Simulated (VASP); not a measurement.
# Li7CaNb8O24 (a cell with a defect) in VASP: single point with PBE

Aim: the single point of Li7CaNb8O24 (a cell with a defect) with PBE.

All numbers are computed with VASP 6.6.1; they aren't measurements. Logs are shortened: lines on timing, memory, paths and dates and some standing lists are left out, and cuts for length are marked.

**1. The cell of the first run**

The cell holds a defect, 40 atoms: a = 5.550 Å, b = 11.101 Å, c = 11.101 Å, α = 55.75°, β = 55.75°, γ = 55.75°.

**2. Single point, PBE, collinear spin**

Input file INCAR:

```
  PREC = Accurate
  ENCUT = 650
  EDIFF = 1E-6
  ISMEAR = 0
  SIGMA = 0.01
  LREAL = Auto
  LASPH = T
  NELM = 200
  ALGO = Normal
  ISIF = 2
  LWAVE = F
  LCHARG = T
  ISPIN = 2
  MAGMOM = 0 0 0 0 0 0 0 0.03 0.04 0.07 0.09 0.07 0.06 0.09 0.06 0 0 0.01 0 -0.01 0 -0.01 0 0 0 -0.01 0.01 0 -0.01 0 0 -0.01 0 -0.01 0 0.01 0 0 0 0
  LORBIT = 11
  NUPDOWN = 1.0
  LMAXMIX = 4
  GGA = PE
  LELF = T
  LVHAR = T
  NBANDS = 170
  GGA_COMPAT = F
```

Input file KPOINTS:

```
Automatic mesh
0
Gamma
  1 1 1
  0.25 0.25 0.25
```

Input file POSCAR:

```
Li7CaNb8O24
1.0
    2.5949501400      1.4981951600      4.6722232500
   -5.1899002700      2.9963903200      9.3444465000
    0.0000000000     -5.9927806400      9.3444465000
Li Nb O Ca
7 8 24 1
Direct
    0.7204536348      0.3610508632      0.3647377994
    0.2108445913      0.1153985738      0.1110559565
    0.7376657400      0.3611243236      0.8522688211
    0.2191745794      0.1155789519      0.6051157295
    0.7085661495      0.8582917791      0.3702672227
    0.2061835892      0.6106046750      0.1166534470
    0.7164562621      0.8505244338      0.8628691189
    1.0264407650      0.4987969992      0.4956424676
    0.5074403288      0.2471564387      0.2508579693
    0.9874432881      0.4960017898      1.0153250977
    0.5133417745      0.2394204995      0.7614180115
    0.9787725661      1.0135947912      0.5011693603
    0.4998534170      0.7610640493      0.2444278989
    0.9974760485      1.0023526890      1.0026485456
    0.4781064604      0.7490207456      0.7599068297
    0.2941056767      0.3192423431      0.4404166826
    0.6237718518      0.4472100047      0.1410199336
    0.8887066482      0.1453700356      0.3119865166
    0.3901820503      0.0716488925      0.3888381315
    0.7807350898      0.1944278625      0.0670738762
    0.1369385973      0.3859166124      0.1957543100
    0.2676742893      0.3228872536      0.9407242750
    0.6848412184      0.4276907002      0.6417662304
    0.8968573717      0.1374476062      0.8168999727
    0.3971921876      0.0623389955      0.8878876223
    0.7886349531      0.1904691075      0.5698312442
    0.1663872358      0.3888494422      0.6897519842
    0.2866619343      0.8406733643      0.4223535099
    0.6356658012      0.9492170715      0.1282172028
    0.8863084576      0.6387488743      0.3245517896
    0.3950899882      0.5736887444      0.3897241756
    0.7870654358      0.6908090994      0.0720039242
    0.1370402488      0.8840161844      0.1924596602
    0.2592575464      0.8237814951      0.9393174585
    0.6414553091      0.9435723979      0.6301657158
    0.8440787805      0.6430964988      0.8388420753
    0.3822305976      0.5657343765      0.8818973050
    0.7770874933      0.6900779421      0.5757208880
    0.1336528342      0.8773892445      0.6910385995
    0.2356392883      0.6184542480      0.6201326407
```

Potentials or basis: VASP PAW PBE potentials, release 64 (Li_sv, Nb_sv, O, Ca_sv).

Command:

```bash
$ cat potpaw_PBE.64/Li_sv/POTCAR potpaw_PBE.64/Nb_sv/POTCAR potpaw_PBE.64/O/POTCAR potpaw_PBE.64/Ca_sv/POTCAR > POTCAR
$ mpirun -np 1 vasp_std > vasp.out
```

OUTCAR:

```text
PREC = Accurate
   ENCUT = 650
   EDIFF = 1E-6
   ISMEAR = 0
   LREAL = Auto
   LASPH = T
   NELM = 200
   ISIF = 2
   ISPIN = 2
   LORBIT = 11
   NUPDOWN = 1.0
   GGA = PE

 ion  position               nearest neighbor table
   1  0.720  0.361  0.365-  21 2.05  26 2.05  31 2.07  16 2.25
   2  0.211  0.115  0.111-  18 1.99  29 2.05  22 2.06  20 2.28
   3  0.738  0.361  0.852-  37 2.06  20 2.08  27 2.09  23 2.16
   4  0.219  0.116  0.605-  16 2.04  24 2.05  35 2.08  26 2.24  19 2.27
   5  0.709  0.858  0.370-  19 2.05  38 2.05  33 2.12  28 2.17
   6  0.206  0.611  0.117-  30 2.04  17 2.04  34 2.11  32 2.22
   7  0.716  0.851  0.863-  25 2.06  39 2.06  32 2.07  36 2.13
   8  0.026  0.499  0.496-  16 1.89  30 1.90  23 1.91  31 2.09  27 2.14  38 2.16
   9  0.507  0.247  0.251-  19 1.87  20 1.91  21 1.94  18 2.07  16 2.12  17 2.12
  10  0.987  0.496  0.015-  17 1.88  22 1.94  36 1.96  21 2.04  32 2.08  37 2.14
  11  0.513  0.239  0.761-  25 1.88  27 1.93  26 1.97  24 2.04  22 2.07  23 2.17
  12  0.979  0.014  0.501-  35 1.88  18 1.92  28 1.97  26 2.00  39 2.11  19 2.18
  13  0.500  0.761  0.244-  33 1.89  32 1.91  31 1.95  28 2.06  29 2.06  30 2.18
  14  0.997  0.002  0.003-  29 1.89  24 1.92  34 1.93  33 2.08  20 2.09  25 2.12
  15  0.478  0.749  0.760-  37 1.89  39 1.90  38 1.96  34 2.03  36 2.11  35 2.19
  16  0.294  0.319  0.440-   8 1.89   4 2.04   9 2.12   1 2.25
  17  0.624  0.447  0.141-  10 1.88   6 2.04   9 2.12
  18  0.889  0.145  0.312-  12 1.92   2 1.99   9 2.07
  19  0.390  0.072  0.389-   9 1.87   5 2.05  12 2.18   4 2.27
  20  0.781  0.194  0.067-   9 1.91   3 2.08  14 2.09   2 2.28
  21  0.137  0.386  0.196-   9 1.94  10 2.04   1 2.05
[... 5 lines left out ...]
  27  0.166  0.389  0.690-  11 1.93   3 2.09   8 2.14  40 2.41
  28  0.287  0.841  0.422-  12 1.97  13 2.06   5 2.17  40 2.23
  29  0.636  0.949  0.128-  14 1.89   2 2.05  13 2.06
  30  0.886  0.639  0.325-   8 1.90   6 2.04  13 2.18
  31  0.395  0.574  0.390-  13 1.95   1 2.07   8 2.09  40 2.44
  32  0.787  0.691  0.072-  13 1.91   7 2.07  10 2.08   6 2.22
  33  0.137  0.884  0.192-  13 1.89  14 2.08   5 2.12
  34  0.259  0.824  0.939-  14 1.93  15 2.03   6 2.11
  35  0.641  0.944  0.630-  12 1.88   4 2.08  15 2.19
  36  0.844  0.643  0.839-  10 1.96  15 2.11   7 2.13  40 2.20
  37  0.382  0.566  0.882-  15 1.89   3 2.06  10 2.14
  38  0.777  0.690  0.576-  15 1.96   5 2.05   8 2.16  40 2.46
  39  0.134  0.877  0.691-  15 1.90   7 2.06  12 2.11
  40  0.236  0.618  0.620-  36 2.20  23 2.22  28 2.23  27 2.41  31 2.44  38 2.46

  LATTYP: Found a base centered monoclinic cell.
 ALAT       =    15.1977748256
 B/A-ratio  =     0.6829815986
 C/A-ratio  =     0.3652177898
 COS(beta)  =    -0.0918250328

  Lattice vectors:

 A1 = (   7.7848504100,  -1.4981951600,  -4.6722232500)
 A2 = (   2.5949501400,   7.4909758000,  -4.6722232500)
 A3 = (   2.5949501400,   1.4981951600,   4.6722232500)

Analysis of symmetry for initial positions (statically):
[... 238 lines left out ...]
  energy without entropy =     -320.80262694  energy(sigma->0) =     -320.80262694

 E-fermi :   3.6371     XC(G=0): -10.8070

 val. band max:        6.8545043887   @ k =   0.2500   0.2500   0.2500
 cond. band min:       7.0870860767   @ k =   0.2500   0.2500   0.2500
 fundamental gap:      0.2325816880
 Fermi energy:         7.0012988567

 spin component 1

 k-point     1 :       0.2500    0.2500    0.2500
  band No.  band energies     occupation
      1     -50.6145      1.00000
      2     -50.5861      1.00000
      3     -50.5771      1.00000
      4     -50.5716      1.00000
      5     -50.5361      1.00000
      6     -50.5287      1.00000
[... 143 lines left out ...]
    150       7.9784      0.00000
    151       8.0501      0.00000
 Fermi energy:         3.6371362364

 spin component 2

 k-point     1 :       0.2500    0.2500    0.2500
  band No.  band energies     occupation
      1     -50.5424      1.00000
      2     -50.5374      1.00000
      3     -50.5307      1.00000
      4     -50.4883      1.00000
      5     -50.4369      1.00000
      6     -50.4247      1.00000
[... 143 lines left out ...]
    150       8.0817      0.00000
    151       8.1610      0.00000
 [bands above 151 left out]

------------------------ aborting loop because EDIFF is reached ----------------------------------------

  FORCE on cell =-STRESS in cart. coord.  units (eV):
  Direction    XX          YY          ZZ          XY          YZ          ZX
  --------------------------------------------------------------------------------------
  -------------------------------------------------------------------------------------
  Total        8.4957173     11.2031805      2.6207963     -0.2617604      0.7711898      0.3976578
  in kB       31.2232711     41.1736795      9.6318924     -0.9620160      2.8342597      1.4614632
  external PRESSURE =      27.3429477 kB  Pullay stress =       0.0000000 kB

 VOLUME and BASIS-vectors are now :
 -----------------------------------------------------------------------------
  energy-cutoff  :      650.00
  volume of cell :      435.95
      direct lattice vectors                 reciprocal lattice vectors
     2.594950140  1.498195160  4.672223250     0.192681930  0.111244964  0.071343623
    -5.189900270  2.996390320  9.344446500    -0.096340965  0.055622482  0.035671811
     0.000000000 -5.992780640  9.344446500     0.000000000 -0.111244964  0.035671811

 POSITION                                       TOTAL-FORCE (eV/Angst)
 -----------------------------------------------------------------------------------
     -0.00428     -0.02456     10.14821         0.001539      0.006509     -0.000631
     -0.05178     -0.00387      3.10121         0.001157      0.002415     -0.002653
      0.04001     -2.92022     14.78503        -0.003026     -0.004036      0.003030
     -0.03110     -2.95164      7.75853        -0.001156     -0.000911     -0.004485
     -2.61575      1.41442     14.79078         0.003773      0.000519     -0.004235
     -2.63394      1.43943      7.75916         0.000353      0.003450     -0.002744
[... 32 lines left out ...]
     -4.20674     -1.31200     15.28055         0.010877      0.007238     -0.001067
     -2.59824     -1.51015     12.67487         0.006164      0.011845      0.008456
 -----------------------------------------------------------------------------------
    total drift:                                0.003935      0.012211      0.004701

  FREE ENERGIE OF THE ION-ELECTRON SYSTEM (eV)
  ---------------------------------------------------
  free  energy   TOTEN  =      -320.8026269394 eV

  energy  without entropy=     -320.8026269394  energy(sigma->0) =     -320.80262694

 total charge

# of ion       s       p       d       tot
------------------------------------------
    1        2.014   0.047   0.000   2.060
    2        2.015   0.048   0.000   2.063
    3        2.013   0.044   0.000   2.057
    4        2.013   0.045   0.000   2.059
    5        2.013   0.044   0.000   2.057
    6        2.014   0.045   0.000   2.059
[... 32 lines left out ...]
   39        1.565   3.499   0.000   5.064
   40        2.038   5.888   0.335   8.261
--------------------------------------------------
tot         71.363 139.443  17.015 227.821

 magnetization (x)

# of ion       s       p       d       tot
------------------------------------------
    1       -0.000   0.000   0.000   0.000
    2       -0.000   0.000   0.000   0.000
    3       -0.000   0.000   0.000   0.000
    4        0.000   0.000   0.000   0.000
    5        0.000   0.000   0.000   0.000
    6       -0.000   0.000   0.000   0.000
[... 32 lines left out ...]
   39       -0.000  -0.004   0.000  -0.004
   40       -0.000   0.000   0.001   0.001
--------------------------------------------------
tot          0.004  -0.042   0.844   0.806
```

It took 25 min on 1 thread of Intel Xeon 8259CL, shared host; peak memory 1.3 GiB.

Results:

| Quantity | Value |
| --- | --- |
| Free energy | -320.8026 eV |
| Pressure | 2.7 GPa |
| Largest force | 0.070 eV/Å |
| Net moment | 1.00 μB per cell |
| Site moments | Li +0.00; Nb +0.05, +0.07, +0.11, +0.14, +0.12, +0.10, +0.15 (each value once); O -0.00, +0.01, +0.00, -0.01 (each value once); Ca +0.00 μB |
| Valence electrons inside the program's atomic spheres | Li 2.06; Nb 10.44, 10.42, 10.43 (each value once); O 5.07, 5.08, 5.06, 5.09 (each value once); Ca 8.26 |

Forces in eV/Å, atoms in the order of the input:
```
Li   0.002  0.007 -0.001
Li   0.001  0.002 -0.003
Li  -0.003 -0.004  0.003
Li  -0.001 -0.001 -0.004
Li   0.004  0.001 -0.004
Li   0.000  0.003 -0.003
Li  -0.001 -0.009  0.003
Nb   0.010  0.000  0.008
Nb  -0.011  0.015  0.029
Nb  -0.009  0.000  0.017
Nb   0.012  0.019  0.011
Nb  -0.002  0.016  0.017
Nb   0.005  0.003  0.006
Nb   0.011 -0.003  0.023
Nb   0.012 -0.003  0.023
O   -0.028  0.005  0.000
O    0.015 -0.002 -0.005
O   -0.006 -0.016 -0.010
O   -0.010 -0.003 -0.009
O   -0.003 -0.011 -0.004
O    0.024  0.004  0.004
O    0.002  0.008 -0.004
O    0.051  0.006  0.010
O   -0.016 -0.002 -0.014
O   -0.008 -0.002 -0.004
O    0.003 -0.021  0.002
O    0.006  0.002 -0.029
O   -0.024  0.042  0.000
O    0.005 -0.011 -0.015
O    0.003 -0.021  0.005
O   -0.011  0.008 -0.016
O   -0.007 -0.006 -0.008
O    0.014  0.011  0.003
O   -0.005  0.013 -0.006
O    0.008 -0.006 -0.011
O   -0.036 -0.060  0.005
O   -0.017  0.007  0.003
O   -0.008 -0.010 -0.030
O    0.011  0.007 -0.001
Ca   0.006  0.012  0.008
```

Caveat: the k points lie up to 1.14 Å⁻¹ apart, too coarse for converged energies, forces and pressures; the total moment is fixed, so each spin has its own Fermi level and the state may be an excited one.
